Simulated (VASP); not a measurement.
**TiN: single point with PBE**

Crystal: TiN.

```
Ti N
1.0
     0.00000    2.09036    2.09036
     2.09036    0.00000    2.09036
     2.09036    2.09036    0.00000
Ti N
1 1
Direct
  0.00000 0.00000 0.00000
  0.50000 0.50000 0.50000
```

```yaml
Program: VASP 6.6.1
Task: single point
Functional: PBE
Potentials_or_basis: VASP PAW PBE potentials, release 64 (Ti_sv, N)
Cutoff: 600 eV
k_mesh: 12 × 12 × 12
Occupations: methfessel-paxton, width 0.3 eV
Spin: no spin polarisation
Dipole_correction: no
Further_INCAR_settings: ALGO = Normal; EDIFF = 1e-06; NBANDS = 16
```

```json
{
 "Pressure": "14.7 GPa",
 "Band gap on the k mesh": "zero (an odd number of electrons rules out a gap without spin polarisation)"
}
```

Levels at points of the mesh, in eV from the Fermi level:
```csv
k point,band 5,band 6,band 7,band 8,band 9,band 10,band 11,band 12,band 13,band 14
"(0.00, 0.00, 0.00)",-17.34,-2.07,-2.07,-2.07,-0.63,-0.63,-0.63,0.65,0.65,5.94
"(0.50, 0.00, 0.00)",-14.69,-8.32,-5.68,-5.68,1.83,1.83,2.55,6.11,6.11,6.32
"(0.50, 0.50, 0.00)",-15.91,-5.90,-3.26,-3.26,-3.23,1.78,2.58,2.58,3.96,11.25
```

Run time: 17 s on 1 thread of Intel Xeon 8481C, on a shared host, peak memory 0.15 GiB.

Caveat: the cell stands under pressure; an odd number of electrons without spin polarisation forces a metal; a magnetic or distorted state may lie lower.
